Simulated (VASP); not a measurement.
Here is a VASP 6.6.1 calculation.

File INCAR:

```
ALGO     = Normal         # electronic algorithm
DIPOL    = 0.5 0.5 0.474
EDIFF    = 1E-7           # SCF threshold, eV
ENCUT    = 520            # plane-wave cutoff, eV
GGA      = PS             # functional
IDIPOL   = 3            
ISIF     = 2              # what is computed and relaxed
ISMEAR   = 0              # smearing method
LASPH    = True           # aspherical terms in the spheres
LCHARG   = False          # write CHGCAR
LDIPOL   = True         
LREAL    = False          # projectors in reciprocal space
LWAVE    = False          # write WAVECAR
NBANDS   = 69             # bands
NELM     = 80             # most SCF steps
PREC     = Accurate       # precision mode
SIGMA    = 0.1            # smearing width, eV
```

File KPOINTS:

```
k-points
0
Gamma
  6 5 1
```

Contents of POSCAR:

```
Sn8O
1.0
    4.6255804186      0.0000000000      0.0000000000
    0.0000000000      6.5415585618      0.0000000000
    0.0000000000      0.0000000000     25.9383706279
Sn O
8 1
Direct
    0.5000000000      0.0000000000      0.3276998437
    0.0000000000      0.2500000000      0.3276998437
    0.0000000000      0.5000000000      0.4168646660
    0.5000000000      0.7500000000      0.4168646660
    0.5000000000     -0.0008212281      0.5077593930
    0.0000000000      0.2508212281      0.5077593930
    0.0000000000      0.5006201598      0.5966396219
    0.5000000000      0.7493798402      0.5966396219
    0.1666666667      1.0006201598      0.5645731190
```

Potentials or basis: VASP PAW PBE potentials, release 64 (Sn_d, O).

Command:

```sh
$ cat potpaw_PBE.64/Sn_d/POTCAR potpaw_PBE.64/O/POTCAR > POTCAR
$ mpirun -np 1 vasp_std > vasp.out
```

Task: Estimate the largest force.

Result: 0.651 eV/Å.

Task: What does it give for the band gap on the k mesh?

Result: Zero (bands 59 and 60 overlap by 0.15 eV).

Forces on the atoms (eV/Å):
```
Sn  -0.003  0.125 -0.017
Sn   0.013 -0.062 -0.018
Sn   0.037  0.001 -0.273
Sn  -0.126  0.032  0.004
Sn  -0.014 -0.059 -0.486
Sn  -0.083 -0.070  0.394
Sn   0.147 -0.049  0.198
Sn  -0.620  0.081  0.155
O    0.649  0.003  0.044
```

Caveat: the PAW data sets were made with another functional, which shifts forces and pressure a little; spin-orbit coupling is left out, which moves the levels of the heavy elements.

The PBEsol single point behind this (9 atoms in its input) needed 57 min of wall time on one MPI rank of Intel Xeon 8259CL. The host was shared, so the time is rough.
